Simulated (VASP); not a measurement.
# KMgF3 (Pm-3m) in VASP: a series of runs

The runs below take KMgF3 through single point, with PBE, r2SCAN.

Everything below comes from runs of VASP 6.6.1. Logs are shortened: lines on timing, memory, paths and dates and some standing lists are left out, and cuts for length are marked.

## Step 1: The cell of the first run

It takes space group Pm-3m (No. 221, cubic). The conventional cell has a = 4.054 Å, b = 4.054 Å, c = 4.054 Å, α = 90.00°, β = 90.00°, γ = 90.00°. Within 3.8 Å of K (site symmetry m-3m) lie 12 F at 2.87 Å and 8 Mg at 3.51 Å. Mg (site symmetry m-3m) has 6 F at 2.03 Å within 2.7 Å. Within 2.7 Å of F (site symmetry 4/mmm) lie 2 Mg at 2.03 Å.

## Step 2: Single point, PBE

INCAR

```
ALGO     = Normal         # electronic algorithm
EDIFF    = 1E-6           # SCF threshold, eV
ENCUT    = 520            # plane-wave cutoff, eV
GGA      = PE             # functional
ISIF     = 2              # what is computed and relaxed
ISMEAR   = -1             # smearing method
LASPH    = True           # aspherical terms in the spheres
LCHARG   = True           # write CHGCAR
LELF     = True           # ELF
LREAL    = False          # projectors in reciprocal space
LVHAR    = True         
LWAVE    = False          # write WAVECAR
NBANDS   = 24             # bands
NELM     = 100            # most SCF steps
PREC     = Accurate       # precision mode
SIGMA    = 0.02           # smearing width, eV
```

KPOINTS

```
k-points
0
Gamma
  6 6 6
```

POSCAR

```
KMgF3
1.0
    4.0541864013      0.0000000000      0.0000000000
    0.0000000000      4.0541864013      0.0000000000
    0.0000000000      0.0000000000      4.0541864013
K Mg F
1 1 3
Direct
    0.5000000000      0.5000000000      0.5000000000
    0.0000000000      0.0000000000      0.0000000000
    0.5000000000      0.0000000000      0.0000000000
    0.0000000000      0.5000000000      0.0000000000
    0.0000000000      0.0000000000      0.5000000000
```

Potentials or basis: VASP PAW PBE potentials, release 64 (K_sv, Mg, F).

Command:

```console
$ cat potpaw_PBE.64/K_sv/POTCAR potpaw_PBE.64/Mg/POTCAR potpaw_PBE.64/F/POTCAR > POTCAR
$ mpirun -np 1 vasp_std > vasp.out
```

OUTCAR:

```text
EDIFF = 1E-6
   ENCUT = 520
   GGA = PE
   ISIF = 2
   ISMEAR = -1
   LASPH = True
   LREAL = False
   NELM = 100
   PREC = Accurate

 ion  position               nearest neighbor table
   1  0.500  0.500  0.500-   2 3.51   2 3.51   2 3.51   2 3.51   2 3.51   2 3.51   2 3.51   2 3.51

   2  0.000  0.000  0.000-   3 2.03   4 2.03   5 2.03   5 2.03   4 2.03   3 2.03   1 3.51   1 3.51
                             1 3.51   1 3.51   1 3.51   1 3.51   1 3.51   1 3.51
   3  0.500  0.000  0.000-   2 2.03   2 2.03
   4  0.000  0.500  0.000-   2 2.03   2 2.03
   5  0.000  0.000  0.500-   2 2.03   2 2.03

  LATTYP: Found a simple cubic cell.
 ALAT       =     4.0541864013

  Lattice vectors:

 A1 = (   4.0541864013,   0.0000000000,   0.0000000000)
 A2 = (   0.0000000000,   4.0541864013,   0.0000000000)
 A3 = (   0.0000000000,   0.0000000000,   4.0541864013)

Analysis of symmetry for initial positions (statically):
=====================================================================
 Subroutine PRICEL returns:
 Original cell was already a primitive cell.

 Routine SETGRP: Setting up the symmetry group for a
 simple cubic supercell.

 Subroutine GETGRP returns: Found 48 space group operations
 (whereof 48 operations were pure point group operations)
 out of a pool of 48 trial point group operations.

The static configuration has the point symmetry O_h .

Analysis of symmetry for dynamics (positions and initial velocities):
=====================================================================
 Subroutine PRICEL returns:
 Original cell was already a primitive cell.

 Routine SETGRP: Setting up the symmetry group for a
 simple cubic supercell.

 Subroutine GETGRP returns: Found 48 space group operations
 (whereof 48 operations were pure point group operations)
 out of a pool of 48 trial point group operations.

The dynamic configuration has the point symmetry O_h .

 Subroutine INISYM returns: Found 48 space group operations
 (whereof 48 operations are pure point group operations),
 and found     1 'primitive' translations

----------------------------------------------------------------------------------------

                                     Primitive cell

  volume of cell :      66.6363

  direct lattice vectors                    reciprocal lattice vectors
     4.054186401  0.000000000  0.000000000     0.246658614  0.000000000  0.000000000
     0.000000000  4.054186401  0.000000000     0.000000000  0.246658614  0.000000000
     0.000000000  0.000000000  4.054186401     0.000000000  0.000000000  0.246658614

  length of vectors
     4.054186401  4.054186401  4.054186401     0.246658614  0.246658614  0.246658614

  position of ions in fractional coordinates (direct lattice)
     0.500000000  0.500000000  0.500000000
     0.000000000  0.000000000  0.000000000
     0.500000000  0.000000000  0.000000000
     0.000000000  0.500000000  0.000000000
     0.000000000  0.000000000  0.500000000

  ion indices of the primitive-cell ions
   primitive index   ion index
                 1           1
                 2           2
                 3           3
                 4           4
                 5           5

----------------------------------------------------------------------------------------

 KPOINTS: k-points

Automatic generation of k-mesh.
 Grid dimensions read from file:
 generate k-points for:    6    6    6

 Generating k-lattice:

  Cartesian coordinates                     Fractional coordinates (reciprocal lattice)
     0.041109769  0.000000000  0.000000000     0.166666667  0.000000000  0.000000000
     0.000000000  0.041109769  0.000000000     0.000000000  0.166666667  0.000000000
     0.000000000  0.000000000  0.041109769     0.000000000  0.000000000  0.166666667

  Length of vectors
     0.041109769  0.041109769  0.041109769

  Shift w.r.t. Gamma in fractional coordinates (k-lattice)
     0.000000000  0.000000000  0.000000000

 Subroutine IBZKPT returns following result:
 ===========================================

 Found     20 irreducible k-points:

 Following reciprocal coordinates:
            Coordinates               Weight
  0.000000  0.000000  0.000000      1.000000
  0.166667  0.000000  0.000000      6.000000
  0.333333  0.000000  0.000000      6.000000
  0.500000  0.000000  0.000000      3.000000
  0.166667  0.166667  0.000000     12.000000
  0.333333  0.166667  0.000000     24.000000
[... 12 lines left out ...]
  0.500000  0.500000  0.333333      6.000000
  0.500000  0.500000  0.500000      1.000000
   k-points           NKPTS =     20   k-points in BZ     NKDIM =     20   number of bands    NBANDS=     24
   number of dos      NEDOS =    301   number of ions     NIONS =      5
   total plane-waves  NPLWV =  27000
   dimension x,y,z NGX =    30 NGY =   30 NGZ =   30
   dimension x,y,z NGXF=    60 NGYF=   60 NGZF=   60
   ions per type =               1   1   3
   NGX,Y,Z   is equivalent  to a cutoff of  12.30, 12.30, 12.30 a.u.
   NGXF,Y,Z  is equivalent  to a cutoff of  24.60, 24.60, 24.60 a.u.
 SYSTEM =  unknown system
   PREC   = accura    normal or accurate (medium, high low for compatibility)
   ISTART =      0    job   : 0-new  1-cont  2-samecut
   ICHARG =      2    charge: 1-file 2-atom 10-const
   ISPIN  =      1    spin polarized calculation?
   LNONCOLLINEAR =      F non collinear calculations
   LSORBIT =      F    spin-orbit coupling
   LASPH  =      T    aspherical Exc in radial PAW
   ENCUT  =  520.0 eV  38.22 Ry    6.18 a.u.   7.54  7.54  7.54*2*pi/ulx,y,z
   NELM   =    100;   NELMIN=  2; NELMDL= -5     # of ELM steps
   EDIFF  = 0.1E-05   stopping-criterion for ELM
   LREAL  =      F    real-space projection
   EDIFFG = 0.1E-04   stopping-criterion for IOM
   NSW    =      0    number of steps for IOM
   IBRION =     -1    ionic relax: 0-MD 1-quasi-New 2-CG
   NFREE  =      0    steps in history (QN), initial steepest desc. (CG)
   ISIF   =      2    stress and relaxation
   ISYM   =      2    0-nonsym 1-usesym 2-fastsym
   POTIM  = 0.5000    time-step for ionic-motion
   TEBEG  =    0.0;   TEEND  =   0.0 temperature during run
   PSTRESS=    0.0 pullay stress
   NELECT =      32.0000    total number of electrons
   NUPDOWN=      -1.0000    fix difference up-down
   EMIN   =  10.00;   EMAX   =-10.00  energy-range for DOS
   EFERMI =   0.00;   METHOD = LEGACY
   ISMEAR =    -1;   SIGMA  =   0.02  broadening in eV -4-tet -1-fermi 0-gaus
   EFERMI_NEDOS =   21; number of points for ismear=-14 and -15
   IALGO  =     38    algorithm
   IMIX   =      4    mixing-type and parameters
     AMIX     =   0.40;   BMIX     =  1.00
     AMIX_MAG =   1.60;   BMIX_MAG =  1.00
  volume/ion in A,a.u.               =      13.33        89.94
  Fermi-wavevector in a.u.,A,eV,Ry     =   1.281999  2.422627 22.361476  1.643522
  Thomas-Fermi vector in A             =   2.414336
   LORBIT       =      0    0 simple, 1 ext, 2 COOP (PROOUT), +10 PAW based schemes
   GGA     = PE    functional components
   LHFCALC =     F    Hartree Fock is set to
   AEXX    =    0.0000 exact exchange contribution
   IVDW    =     0    specifies the selected vdW correction
   LEPSILON=     F    determine dielectric tensor
   LRPA    =     F    only Hartree local field effects (RPA)
 non-spin polarized calculation
  energy-cutoff  :      520.00
  volume of cell :       66.64
 maximum number of plane-waves:      1856
   NGX = 15   NGY = 15   NGZ = 15

 number of electron      31.9999960 magnetization

 Free energy of the ion-electron system (eV)
  ---------------------------------------------------
  ext. energy  EPLUGINS =         0.00000000
  ---------------------------------------------------
  free energy    TOTEN  =       -24.44979698 eV

  energy without entropy =      -24.44979698  energy(sigma->0) =      -24.44979698

 E-fermi :  -1.3248     XC(G=0):  -9.4336

 val. band max:       -1.8503041849   @ k =   0.5000   0.5000   0.5000
 cond. band min:       5.0788505905   @ k =   0.0000   0.0000   0.0000
 fundamental gap:      6.9291547754
 Fermi energy:        -1.3247775949

 k-point     1 :       0.0000    0.0000    0.0000
  band No.  band energies     occupation
      1     -27.6107      2.00000
      2     -21.8385      2.00000
      3     -21.2494      2.00000
      4     -21.2494      2.00000
      5     -11.0959      2.00000
      6     -11.0959      2.00000
[... 16 lines left out ...]
     23      11.5751      0.00000
     24      14.4615      0.00000

 k-point     2 :       0.1667    0.0000    0.0000
  band No.  band energies     occupation
      1     -27.6055      2.00000
      2     -21.8097      2.00000
      3     -21.2829      2.00000
      4     -21.2481      2.00000
      5     -11.0955      2.00000
      6     -11.0850      2.00000
[... 16 lines left out ...]
     23      11.5717      0.00000
     24      14.3381      0.00000

 k-point     3 :       0.3333    0.0000    0.0000
  band No.  band energies     occupation
      1     -27.5950      2.00000
      2     -21.7390      2.00000
      3     -21.3619      2.00000
      4     -21.2440      2.00000
      5     -11.0947      2.00000
      6     -11.0630      2.00000
[... 16 lines left out ...]
     23      11.6253      0.00000
     24      14.0033      0.00000
[... 406 lines left out ...]
 k-point    19 :       0.5000    0.5000    0.3333
  band No.  band energies     occupation
      1     -27.5663      2.00000
      2     -21.4247      2.00000
      3     -21.4178      2.00000
      4     -21.4178      2.00000
      5     -11.2283      2.00000
      6     -11.2283      2.00000
[... 16 lines left out ...]
     23      12.4429      0.00000
     24      12.4429      0.00000

 k-point    20 :       0.5000    0.5000    0.5000
  band No.  band energies     occupation
      1     -27.5636      2.00000
      2     -21.4143      2.00000
      3     -21.4143      2.00000
      4     -21.4143      2.00000
      5     -11.2496      2.00000
      6     -11.2496      2.00000
[... 16 lines left out ...]
     23      12.6331      0.00000
     24      12.8102      0.00000

------------------------ aborting loop because EDIFF is reached ----------------------------------------

  FORCE on cell =-STRESS in cart. coord.  units (eV):
  Direction    XX          YY          ZZ          XY          YZ          ZX
  --------------------------------------------------------------------------------------
  -------------------------------------------------------------------------------------
  Total       -0.1718947     -0.1718947     -0.1718947      0.0000000     -0.0000000      0.0000000
  in kB       -4.1329668     -4.1329668     -4.1329668      0.0000000     -0.0000000      0.0000000
  external PRESSURE =      -4.1329668 kB  Pullay stress =       0.0000000 kB

 VOLUME and BASIS-vectors are now :
 -----------------------------------------------------------------------------
  energy-cutoff  :      520.00
  volume of cell :       66.64
      direct lattice vectors                 reciprocal lattice vectors
     4.054186401  0.000000000  0.000000000     0.246658614  0.000000000  0.000000000
     0.000000000  4.054186401  0.000000000     0.000000000  0.246658614  0.000000000
     0.000000000  0.000000000  4.054186401     0.000000000  0.000000000  0.246658614

 POSITION                                       TOTAL-FORCE (eV/Angst)
 -----------------------------------------------------------------------------------
      2.02709      2.02709      2.02709         0.000000      0.000000      0.000000
      0.00000      0.00000      0.00000         0.000000      0.000000      0.000000
      2.02709      0.00000      0.00000         0.000000      0.000000      0.000000
      0.00000      2.02709      0.00000         0.000000      0.000000      0.000000
      0.00000      0.00000      2.02709         0.000000      0.000000      0.000000
 -----------------------------------------------------------------------------------
    total drift:                                0.000000     -0.000000      0.000000

  FREE ENERGIE OF THE ION-ELECTRON SYSTEM (eV)
  ---------------------------------------------------
  free  energy   TOTEN  =       -24.4497969772 eV

  energy  without entropy=      -24.4497969772  energy(sigma->0) =      -24.44979698
```

It took 28 s on 1 thread of Intel Xeon Platinum 8259CL at 2.50GHz (Skylake/Cascade Lake), shared host; peak memory 0.18 GiB.

What came out:

| Item | Value |
| --- | --- |
| Free energy | -24.4498 eV |
| Pressure | -0.4 GPa |
| Band gap on the k mesh | 6.93 eV (least direct gap 7.25 eV) |

Levels at points of the mesh, in eV from the valence-band top:
| k point | band 14 | band 15 | band 16 | band 17 | band 18 | band 19 |
| --- | --- | --- | --- | --- | --- | --- |
| (0.00, 0.00, 0.00) | -0.32 | -0.32 | -0.32 | 6.93 | 10.01 | 10.01 |
| (0.50, 0.00, 0.00) | -0.79 | -0.50 | -0.50 | 9.80 | 9.93 | 10.98 |
| (0.50, 0.50, 0.00) | -0.85 | -0.85 | -0.02 | 10.61 | 11.44 | 12.16 |
| (0.50, 0.50, 0.50) | 0.00 | 0.00 | 0.00 | 10.24 | 10.24 | 10.24 |

A k mesh can miss the band edges. A hybrid or GW would open this gap; PBE tends to underestimate it.

(Continued in part 2 of 2.)
